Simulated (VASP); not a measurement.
# BeTe (Imm2) in VASP: single point with r2SCAN

Aim: the single point of BeTe with r2SCAN.

Program: VASP 6.6.1. These are calculated values, not measurements. Logs are shortened: lines on timing, memory, paths and dates and some standing lists are left out, and cuts for length are marked.

**1. The cell of the first run**

Symmetry: Imm2, No. 44, orthorhombic system. The conventional cell has a = 3.994 Å, b = 4.028 Å, c = 5.696 Å, α = 90.00°, β = 90.00°, γ = 90.00°. Be (site symmetry mm2) has 4 Te at 2.46 Å within 3.2 Å. Te (site symmetry mm2) has 4 Be at 2.46 Å within 3.2 Å.

**2. Single point, r2SCAN**

POSCAR reads:

```
BeTe
1.0
    4.0277701874      0.0000000000      0.0000000000
    0.0000000000      5.6961272251      0.0000000000
    0.0000000000      0.0000000000      3.9943872027
Be Te
2 2
Direct
    0.0000000000     -0.0004967286      0.0000000000
    0.5000000000      0.4995032714      0.5000000000
    0.0000000000      0.2504967286      0.5000000000
    0.5000000000      0.7504967286      0.0000000000
```

INCAR.step1 reads:

```
SYSTEM = BeTe
  PREC = Accurate
  ENCUT = 660
  ISMEAR = 0
  SIGMA = 0.02
  LREAL = .False.
  LASPH = .True.
  NELM = 120
  NBANDS = 16
  GGA = PE
  ALGO = Normal
  EDIFF = 1E-5
  LWAVE = .True.
  LCHARG = .False.
  GGA_COMPAT = .False.
```

INCAR.step2 reads:

```
SYSTEM = BeTe
  PREC = Accurate
  ENCUT = 660
  EDIFF = 1E-6
  ISMEAR = 0
  SIGMA = 0.02
  LREAL = .False.
  LASPH = .True.
  NELM = 120
  ALGO = Normal
  ISIF = 2
  LWAVE = .False.
  LCHARG = .False.
  METAGGA = R2SCAN
  LMIXTAU = .True.
  NBANDS = 16
  ISTART = 1
  GGA_COMPAT = .False.
```

KPOINTS reads:

```
Automatic mesh
0
Gamma
  8 6 8
  0 0 0
```

Potentials or basis: VASP PAW PBE potentials, release 64 (Be, Te).

Run with:

```
> cat potpaw_PBE.64/Be/POTCAR potpaw_PBE.64/Te/POTCAR > POTCAR
> cp INCAR.step1 INCAR
> mpirun -np 1 vasp_std > vasp.out
> cp INCAR.step2 INCAR
> mpirun -np 1 vasp_std > vasp.out
```

OUTCAR:

```text
SYSTEM = BeTe
   PREC = Accurate
   ENCUT = 660
   EDIFF = 1E-6
   ISMEAR = 0
   LREAL = .False.
   LASPH = .True.
   NELM = 120
   ISIF = 2
   METAGGA = R2SCAN
   ISTART = 1

 ion  position               nearest neighbor table
   1  0.000  1.000  0.000-   3 2.46   3 2.46   4 2.46   4 2.46
   2  0.500  0.500  0.500-   4 2.46   4 2.46   3 2.46   3 2.46
   3  0.000  0.250  0.500-   1 2.46   1 2.46   2 2.46   2 2.46
   4  0.500  0.750  0.000-   2 2.46   2 2.46   1 2.46   1 2.46

  LATTYP: Found a simple orthorhombic cell.
 ALAT       =     3.9943872027
 B/A-ratio  =     1.0083574734
 C/A-ratio  =     1.4260328146

  Lattice vectors:

 A1 = (   0.0000000000,   0.0000000000,   3.9943872027)
 A2 = (   4.0277701874,   0.0000000000,   0.0000000000)
 A3 = (   0.0000000000,   5.6961272251,   0.0000000000)

Analysis of symmetry for initial positions (statically):
=====================================================================
 Subroutine PRICEL returns following result:

  LATTYP: Found a body centered orthorhombic cell.
 ALAT       =     3.9943872027
 B/A-ratio  =     1.0083574734
 C/A-ratio  =     1.4260328146

  Lattice vectors:

 A1 = (  -2.0138850937,  -2.8480636125,  -1.9971936013)
 A2 = (   2.0138850937,  -2.8480636125,   1.9971936013)
 A3 = (  -2.0138850937,   2.8480636125,   1.9971936013)

   2 primitive cells build up your supercell.

 Routine SETGRP: Setting up the symmetry group for a
 simple orthorhombic supercell.

 Subroutine GETGRP returns: Found  4 space group operations
 (whereof  4 operations were pure point group operations)
 out of a pool of  8 trial point group operations.

The static configuration has the point symmetry C_2v.

Analysis of symmetry for dynamics (positions and initial velocities):
=====================================================================
 Subroutine PRICEL returns following result:

  LATTYP: Found a body centered orthorhombic cell.
 ALAT       =     3.9943872027
 B/A-ratio  =     1.0083574734
 C/A-ratio  =     1.4260328146

  Lattice vectors:

 A1 = (  -2.0138850937,  -2.8480636125,  -1.9971936013)
 A2 = (   2.0138850937,  -2.8480636125,   1.9971936013)
 A3 = (  -2.0138850937,   2.8480636125,   1.9971936013)

   2 primitive cells build up your supercell.

 Routine SETGRP: Setting up the symmetry group for a
 simple orthorhombic supercell.

 Subroutine GETGRP returns: Found  4 space group operations
 (whereof  4 operations were pure point group operations)
 out of a pool of  8 trial point group operations.

The dynamic configuration has the point symmetry C_2v.

 Subroutine INISYM returns: Found  4 space group operations
 (whereof  4 operations are pure point group operations),
 and found     2 'primitive' translations

----------------------------------------------------------------------------------------

                                     Primitive cell

  volume of cell :      45.8210

  direct lattice vectors                    reciprocal lattice vectors
    -2.013885094 -2.848063613 -1.997193601    -0.248276330 -0.175557877  0.000000000
     2.013885094 -2.848063613  1.997193601     0.000000000 -0.175557877  0.250351293
    -2.013885094  2.848063613  1.997193601    -0.248276330  0.000000000  0.250351293

  length of vectors
     4.019450434  4.019450434  4.019450434     0.304075162  0.305771709  0.352586026

  position of ions in fractional coordinates (direct lattice)
     0.000496729  0.000496729  0.000000000
     0.749503271  0.249503271  0.500000000

  ion indices of the primitive-cell ions
   primitive index   ion index
                 1           1
                 2           4

----------------------------------------------------------------------------------------

 KPOINTS: Automatic mesh

Automatic generation of k-mesh.
 Grid dimensions read from file:
 generate k-points for:    8    6    8

 Generating k-lattice:

  Cartesian coordinates                     Fractional coordinates (reciprocal lattice)
     0.031034541  0.000000000  0.000000000     0.125000000  0.000000000  0.000000000
     0.000000000  0.029259646  0.000000000     0.000000000  0.166666667  0.000000000
     0.000000000  0.000000000  0.031293912     0.000000000  0.000000000  0.125000000

  Length of vectors
     0.031034541  0.029259646  0.031293912

  Shift w.r.t. Gamma in fractional coordinates (k-lattice)
     0.000000000  0.000000000  0.000000000

 Subroutine IBZKPT returns following result:
 ===========================================

 Found    100 irreducible k-points:

 Following reciprocal coordinates:
            Coordinates               Weight
  0.000000  0.000000  0.000000      1.000000
  0.125000  0.000000  0.000000      2.000000
  0.250000  0.000000  0.000000      2.000000
  0.375000  0.000000  0.000000      2.000000
  0.500000  0.000000  0.000000      1.000000
  0.000000  0.166667  0.000000      2.000000
[... 16 lines left out ...]
  0.250000  0.000000  0.125000      4.000000
  0.375000  0.000000  0.125000      4.000000
 [... further k-points ...]
   k-points           NKPTS =    100   k-points in BZ     NKDIM =    100   number of bands    NBANDS=     16
   number of dos      NEDOS =    301   number of ions     NIONS =      4
   total plane-waves  NPLWV =  62208
   dimension x,y,z NGX =    36 NGY =   48 NGZ =   36
   dimension x,y,z NGXF=    72 NGYF=   96 NGZF=   72
   ions per type =               2   2
   NGX,Y,Z   is equivalent  to a cutoff of  14.86, 14.01, 14.98 a.u.
   NGXF,Y,Z  is equivalent  to a cutoff of  29.72, 28.02, 29.97 a.u.
 SYSTEM =  BeTe
   PREC   = accura    normal or accurate (medium, high low for compatibility)
   ISTART =      1    job   : 0-new  1-cont  2-samecut
   ICHARG =      0    charge: 1-file 2-atom 10-const
   ISPIN  =      1    spin polarized calculation?
   LNONCOLLINEAR =      F non collinear calculations
   LSORBIT =      F    spin-orbit coupling
   LASPH  =      T    aspherical Exc in radial PAW
   ENCUT  =  660.0 eV  48.51 Ry    6.96 a.u.   8.44 11.93  8.37*2*pi/ulx,y,z
   NELM   =    120;   NELMIN=  2; NELMDL=  0     # of ELM steps
   EDIFF  = 0.1E-05   stopping-criterion for ELM
   LREAL  =      F    real-space projection
   EDIFFG = 0.1E-04   stopping-criterion for IOM
   NSW    =      0    number of steps for IOM
   IBRION =     -1    ionic relax: 0-MD 1-quasi-New 2-CG
   NFREE  =      0    steps in history (QN), initial steepest desc. (CG)
   ISIF   =      2    stress and relaxation
   ISYM   =      2    0-nonsym 1-usesym 2-fastsym
   POTIM  = 0.5000    time-step for ionic-motion
   TEBEG  =    0.0;   TEEND  =   0.0 temperature during run
   PSTRESS=    0.0 pullay stress
   NELECT =      16.0000    total number of electrons
   NUPDOWN=      -1.0000    fix difference up-down
   EMIN   =  10.00;   EMAX   =-10.00  energy-range for DOS
   EFERMI =   0.00;   METHOD = LEGACY
   ISMEAR =     0;   SIGMA  =   0.02  broadening in eV -4-tet -1-fermi 0-gaus
   EFERMI_NEDOS =   21; number of points for ismear=-14 and -15
   IALGO  =     38    algorithm
   IMIX   =      4    mixing-type and parameters
     AMIX     =   0.40;   BMIX     =  1.00
     AMIX_MAG =   1.60;   BMIX_MAG =  1.00
  volume/ion in A,a.u.               =      22.91       154.61
  Fermi-wavevector in a.u.,A,eV,Ry     =   0.914991  1.729082 11.390905  0.837208
  Thomas-Fermi vector in A             =   2.039681
   LORBIT       =      0    0 simple, 1 ext, 2 COOP (PROOUT), +10 PAW based schemes
   METAGGA = R2SCAN    functional components
   LHFCALC =     F    Hartree Fock is set to
   AEXX    =    0.0000 exact exchange contribution
   IVDW    =     0    specifies the selected vdW correction
   LEPSILON=     F    determine dielectric tensor
   LRPA    =     F    only Hartree local field effects (RPA)
 non-spin polarized calculation
 Gauss-broadening in eV      SIGMA  =   0.02
  energy-cutoff  :      660.00
  volume of cell :       91.64
 maximum number of plane-waves:      3563
 NGX is ok and might be reduce to    36
   NGX = 17   NGY = 23   NGZ = 17

 number of electron      15.9999999 magnetization

 Free energy of the ion-electron system (eV)
  ---------------------------------------------------
  ext. energy  EPLUGINS =         0.00000000
  ---------------------------------------------------
  free energy    TOTEN  =       -61.36955153 eV

  energy without entropy =      -61.36955153  energy(sigma->0) =      -61.36955153

 E-fermi :   4.8214     XC(G=0):  -9.3719

 val. band max:        4.6922816909   @ k =   0.0000   0.0000   0.0000
 cond. band min:       7.0383587820   @ k =   0.5000   0.0000   0.5000
 fundamental gap:      2.3460770911
 Fermi energy:         4.8213677987

 k-point     1 :       0.0000    0.0000    0.0000
  band No.  band energies     occupation
      1      -7.9621      2.00000
      2      -6.0880      2.00000
      3      -0.5657      2.00000
      4       1.9745      2.00000
      5       2.0709      2.00000
      6       4.6246      2.00000
[... 8 lines left out ...]
     15      13.6414      0.00000
     16      15.0479      0.00000

 k-point     2 :       0.1250    0.0000    0.0000
  band No.  band energies     occupation
      1      -7.8613      2.00000
      2      -6.0836      2.00000
      3      -0.4638      2.00000
      4       1.4922      2.00000
      5       2.1772      2.00000
      6       3.7894      2.00000
[... 8 lines left out ...]
     15      13.9505      0.00000
     16      14.3843      0.00000

 k-point     3 :       0.2500    0.0000    0.0000
  band No.  band energies     occupation
      1      -7.5726      2.00000
      2      -6.1172      2.00000
      3      -0.2119      2.00000
      4       0.7745      2.00000
      5       2.3548      2.00000
      6       2.4839      2.00000
[... 8 lines left out ...]
     15      13.1080      0.00000
     16      13.4955      0.00000

 k-point     4 :       0.3750    0.0000    0.0000
  band No.  band energies     occupation
      1      -7.1437      2.00000
      2      -6.2972      2.00000
      3      -0.0697      2.00000
      4       0.7866      2.00000
      5       1.0949      2.00000
      6       2.3753      2.00000
[... 8 lines left out ...]
     15      12.4345      0.00000
     16      12.6415      0.00000

 k-point     5 :       0.5000    0.0000    0.0000
  band No.  band energies     occupation
      1      -6.6713      2.00000
      2      -6.6713      2.00000
      3       0.2533      2.00000
      4       0.2533      2.00000
      5       1.4619      2.00000
      6       1.4619      2.00000
[... 8 lines left out ...]
     15      11.8079      0.00000
     16      11.8079      0.00000

 k-point     6 :       0.0000    0.1667    0.0000
  band No.  band energies     occupation
      1      -7.8718      2.00000
      2      -6.2758      2.00000
      3      -0.2426      2.00000
      4       2.0880      2.00000
      5       2.1837      2.00000
      6       4.0879      2.00000
[... 8 lines left out ...]
     15      13.7823      0.00000
     16      14.2381      0.00000
[... 267 lines left out ...]
 k-point    21 :       0.0000    0.0000    0.1250
  band No.  band energies     occupation
      1      -7.8586      2.00000
      2      -6.0785      2.00000
      3      -0.4618      2.00000
      4       1.5610      2.00000
      5       2.0834      2.00000
      6       3.8400      2.00000
[... 8 lines left out ...]
     15      13.9683      0.00000
     16      14.4165      0.00000

 k-point    22 :       0.1250    0.0000    0.1250
  band No.  band energies     occupation
      1      -7.7590      2.00000
      2      -6.0694      2.00000
      3      -0.3653      2.00000
      4       1.5330      2.00000
      5       1.7320      2.00000
      6       3.5716      2.00000
[... 8 lines left out ...]
     15      13.3468      0.00000
     16      13.5320      0.00000

 k-point    23 :       0.2500    0.0000    0.1250
  band No.  band energies     occupation
      1      -7.4741      2.00000
      2      -6.0883      2.00000
      3      -0.1395      2.00000
      4       0.8588      2.00000
      5       1.9940      2.00000
      6       2.2792      2.00000
[... 8 lines left out ...]
     15      12.0427      0.00000
     16      12.4460      0.00000

 k-point    24 :       0.3750    0.0000    0.1250
  band No.  band energies     occupation
      1      -7.0534      2.00000
      2      -6.2451      2.00000
      3      -0.0502      2.00000
      4       0.8828      2.00000
      5       1.0548      2.00000
      6       2.3922      2.00000
[... 8 lines left out ...]
     15      11.4264      0.00000
     16      12.7881      0.00000

 [... further k-points ...]

------------------------ aborting loop because EDIFF is reached ----------------------------------------

  FORCE on cell =-STRESS in cart. coord.  units (eV):
  Direction    XX          YY          ZZ          XY          YZ          ZX
  --------------------------------------------------------------------------------------
  -------------------------------------------------------------------------------------
  Total       -0.5049483     -0.4205924     -0.0238311      0.0000000      0.0000000      0.0000000
  in kB       -8.8280134     -7.3532187     -0.4166384      0.0000000      0.0000000      0.0000000
  external PRESSURE =      -5.5326235 kB  Pullay stress =       0.0000000 kB

 VOLUME and BASIS-vectors are now :
 -----------------------------------------------------------------------------
  energy-cutoff  :      660.00
  volume of cell :       91.64
      direct lattice vectors                 reciprocal lattice vectors
     4.027770187  0.000000000  0.000000000     0.248276330  0.000000000  0.000000000
     0.000000000  5.696127225  0.000000000     0.000000000  0.175557877  0.000000000
     0.000000000  0.000000000  3.994387203     0.000000000  0.000000000  0.250351293

 POSITION                                       TOTAL-FORCE (eV/Angst)
 -----------------------------------------------------------------------------------
      0.00000      5.69330      0.00000        -0.000000      0.003966     -0.000000
      2.01389      2.84523      1.99719        -0.000000      0.003966     -0.000000
      0.00000      1.42686      1.99719        -0.000000     -0.003966      0.000000
      2.01389      4.27492      0.00000         0.000000     -0.003966      0.000000
 -----------------------------------------------------------------------------------
    total drift:                               -0.000000      0.000062     -0.000000

  FREE ENERGIE OF THE ION-ELECTRON SYSTEM (eV)
  ---------------------------------------------------
  free  energy   TOTEN  =       -61.3695515259 eV

  energy  without entropy=      -61.3695515259  energy(sigma->0) =      -61.36955153
```

Wall time 10 min (1 thread of Oxide Virtual Turin-like, shared host); peak memory 0.36 GiB.

What came out:

- Free energy: -61.3696 eV
- Pressure: -0.6 GPa
- Largest force: 0.004 eV/Å
- Band gap on the k mesh: 2.35 eV

Forces on the atoms (eV/Å):
```
Be   0.000  0.004  0.000
Be   0.000  0.004  0.000
Te   0.000 -0.004  0.000
Te   0.000 -0.004  0.000
```

Stress tensor (GPa, compression positive):
```
-0.88  0.00  0.00
 0.00 -0.74  0.00
 0.00  0.00 -0.04
```

Caveat: the PAW data sets were made with another functional, which shifts forces and pressure a little; spin-orbit coupling is left out, which moves the levels of the heavy elements.
